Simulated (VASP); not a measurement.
# Ta (Im-3m) in VASP: single point with LDA

Aim: the single point of Ta with LDA.

All numbers are computed with VASP 6.6.1; they aren't measurements. Logs are shortened: lines on timing, memory, paths and dates and some standing lists are left out, and cuts for length are marked.

## (1) The cell of the first run

The structure is cubic, space group Im-3m (No. 229). Conventional cell: a = 3.253 Å, b = 3.253 Å, c = 3.253 Å, α = 90.00°, β = 90.00°, γ = 90.00°. Within 3.7 Å of Ta (site symmetry m-3m) lie 14 Ta at 2.82 to 3.25 Å.

## (2) Single point, LDA

The input, INCAR:

```
PREC = Accurate
ENCUT = 500
EDIFF = 1E-6
ISMEAR = 0
SIGMA = 0.1
LREAL = False
LASPH = True
NELM = 120
ALGO = Normal
ISIF = 2
LWAVE = False
LCHARG = False
NBANDS = 12
GGA_COMPAT = False
```

The input, KPOINTS:

```
Automatic mesh
0
Gamma
  18 18 18
```

The input, POSCAR:

```
Ta
1.0
   -1.6263574657      1.6263574657      1.6263574657
    1.6263574657     -1.6263574657      1.6263574657
    1.6263574657      1.6263574657     -1.6263574657
Ta
1
Direct
    0.0000000000      0.0000000000      0.0000000000
```

Potentials or basis: VASP PAW LDA potentials, release 64 (Ta_pv).

Command:

```sh
$ cat potpaw_LDA.64/Ta_pv/POTCAR > POTCAR
$ mpirun -np 1 vasp_std > vasp.out
```

OUTCAR:

```text
PREC = Accurate
   ENCUT = 500
   EDIFF = 1E-6
   ISMEAR = 0
   LREAL = False
   LASPH = True
   NELM = 120
   ISIF = 2

 ion  position               nearest neighbor table
   1  0.000  0.000  0.000-

  LATTYP: Found a body centered cubic cell.
 ALAT       =     3.2527149314

  Lattice vectors:

 A1 = (  -1.6263574657,   1.6263574657,   1.6263574657)
 A2 = (   1.6263574657,  -1.6263574657,   1.6263574657)
 A3 = (   1.6263574657,   1.6263574657,  -1.6263574657)

Analysis of symmetry for initial positions (statically):
=====================================================================
 Subroutine PRICEL returns:
 Original cell was already a primitive cell.

 Routine SETGRP: Setting up the symmetry group for a
 body centered cubic supercell.

 Subroutine GETGRP returns: Found 48 space group operations
 (whereof 48 operations were pure point group operations)
 out of a pool of 48 trial point group operations.

The static configuration has the point symmetry O_h .

Analysis of symmetry for dynamics (positions and initial velocities):
=====================================================================
 Subroutine PRICEL returns:
 Original cell was already a primitive cell.

 Routine SETGRP: Setting up the symmetry group for a
 body centered cubic supercell.

 Subroutine GETGRP returns: Found 48 space group operations
 (whereof 48 operations were pure point group operations)
 out of a pool of 48 trial point group operations.

The dynamic configuration has the point symmetry O_h .

 Subroutine INISYM returns: Found 48 space group operations
 (whereof 48 operations are pure point group operations),
 and found     1 'primitive' translations

----------------------------------------------------------------------------------------

                                     Primitive cell

  volume of cell :      17.2071

  direct lattice vectors                    reciprocal lattice vectors
    -1.626357466  1.626357466  1.626357466     0.000000000  0.307435487  0.307435487
     1.626357466 -1.626357466  1.626357466     0.307435487  0.000000000  0.307435487
     1.626357466  1.626357466 -1.626357466     0.307435487  0.307435487  0.000000000

  length of vectors
     2.816933762  2.816933762  2.816933762     0.434779436  0.434779436  0.434779436

  position of ions in fractional coordinates (direct lattice)
     0.000000000  0.000000000  0.000000000

  ion indices of the primitive-cell ions
   primitive index   ion index
[... 81 lines left out ...]
   POTIM  = 0.5000    time-step for ionic-motion
   TEBEG  =    0.0;   TEEND  =   0.0 temperature during run
   PSTRESS=    0.0 pullay stress
   NELECT =      11.0000    total number of electrons
   NUPDOWN=      -1.0000    fix difference up-down
   EMIN   =  10.00;   EMAX   =-10.00  energy-range for DOS
   EFERMI =   0.00;   METHOD = LEGACY
   ISMEAR =     0;   SIGMA  =   0.10  broadening in eV -4-tet -1-fermi 0-gaus
   EFERMI_NEDOS =   21; number of points for ismear=-14 and -15
   IALGO  =     38    algorithm
   IMIX   =      4    mixing-type and parameters
     AMIX     =   0.40;   BMIX     =  1.00
     AMIX_MAG =   1.60;   BMIX_MAG =  1.00
  volume/ion in A,a.u.               =      17.21       116.12
  Fermi-wavevector in a.u.,A,eV,Ry     =   1.410273  2.665029 27.060201  1.988869
  Thomas-Fermi vector in A             =   2.532243
   LORBIT       =      0    0 simple, 1 ext, 2 COOP (PROOUT), +10 PAW based schemes
   GGA     = CA    functional components
   LHFCALC =     F    Hartree Fock is set to
   AEXX    =    0.0000 exact exchange contribution
   IVDW    =     0    specifies the selected vdW correction
   LEPSILON=     F    determine dielectric tensor
   LRPA    =     F    only Hartree local field effects (RPA)
 non-spin polarized calculation
 Gauss-broadening in eV      SIGMA  =   0.10
  energy-cutoff  :      500.00
  volume of cell :       17.21
 maximum number of plane-waves:       466
 NGX is ok and might be reduce to    24

 number of electron      10.9999999 magnetization

 Free energy of the ion-electron system (eV)
  ---------------------------------------------------
  ext. energy  EPLUGINS =         0.00000000
  ---------------------------------------------------
  free energy    TOTEN  =       -12.83268601 eV

  energy without entropy =      -12.82689563  energy(sigma->0) =      -12.82979082

 E-fermi :   5.7809     XC(G=0): -13.0296

 val. band max:        5.7785655892   @ k =  -0.3333   0.3333   0.1667
 cond. band min:       5.7865380326   @ k =  -0.2222   0.2222   0.1667
 fundamental gap:      0.0079724434
 Fermi energy:         5.7808535156

 k-point     1 :       0.0000    0.0000    0.0000
  band No.  band energies     occupation
      1     -26.9349      2.00000
      2     -26.9349      2.00000
      3     -26.9349      2.00000
      4      -2.2275      2.00000
      5       6.4516      0.00000
      6       6.4516      0.00000
      7       6.4516      0.00000
      8       9.8759      0.00000
      9       9.8759      0.00000
     10      19.6275      0.00000
     11      21.0729      0.00000
     12      21.0729      0.00000
[... 331 lines left out ...]
 k-point    24 :       0.3889    0.1111    0.0000
  band No.  band energies     occupation
      1     -28.2369      2.00000
      2     -27.4189      2.00000
      3     -27.0066      2.00000
      4       1.6364      2.00000
      5       4.2007      2.00000
      6       6.6755      0.00000
      7       9.6494      0.00000
      8      11.0262      0.00000
      9      14.1056      0.00000
     10      17.9322      0.00000
     11      19.1809      0.00000
     12      19.6457      0.00000

 [... further k-points ...]

------------------------ aborting loop because EDIFF is reached ----------------------------------------

  FORCE on cell =-STRESS in cart. coord.  units (eV):
  Direction    XX          YY          ZZ          XY          YZ          ZX
  --------------------------------------------------------------------------------------
  -------------------------------------------------------------------------------------
  Total        0.0977218      0.0977218      0.0977218     -0.0000000     -0.0000000     -0.0000000
  in kB        9.0990107      9.0990107      9.0990107     -0.0000000     -0.0000000     -0.0000000
  external PRESSURE =       9.0990107 kB  Pullay stress =       0.0000000 kB

 VOLUME and BASIS-vectors are now :
 -----------------------------------------------------------------------------
  energy-cutoff  :      500.00
  volume of cell :       17.21
      direct lattice vectors                 reciprocal lattice vectors
    -1.626357466  1.626357466  1.626357466     0.000000000  0.307435487  0.307435487
     1.626357466 -1.626357466  1.626357466     0.307435487  0.000000000  0.307435487
     1.626357466  1.626357466 -1.626357466     0.307435487  0.307435487  0.000000000

 POSITION                                       TOTAL-FORCE (eV/Angst)
 -----------------------------------------------------------------------------------
      0.00000      0.00000      0.00000         0.000000      0.000000      0.000000
 -----------------------------------------------------------------------------------
    total drift:                                0.000000      0.000000     -0.000000

  FREE ENERGIE OF THE ION-ELECTRON SYSTEM (eV)
  ---------------------------------------------------
  free  energy   TOTEN  =       -12.8326860056 eV

  energy  without entropy=      -12.8268956258  energy(sigma->0) =      -12.82979082
```

Wall time 28 s (1 thread of Intel Xeon 8481C, shared host); peak memory 0.16 GiB.

What came out:

```
Free energy            : -12.8327 eV
Pressure               : 0.9 GPa
Band gap on the k mesh : zero (an odd number of electrons rules out a gap without spin polarisation)
```

Levels at points of the mesh, in eV from the Fermi level:
```tsv
k point	band 3	band 4	band 5	band 6	band 7	band 8	band 9	band 10
(0.00, 0.00, 0.00)	-32.72	-8.01	0.67	0.67	0.67	4.10	4.10	13.85
(0.50, 0.00, 0.00)	-32.73	-4.58	-1.72	1.97	4.01	5.07	8.21	12.24
(0.50, 0.50, 0.50)	-33.68	-4.10	-4.10	7.17	7.17	7.17	9.18	9.18
```

Caveat: spin-orbit coupling is left out, which moves the levels of the heavy elements.
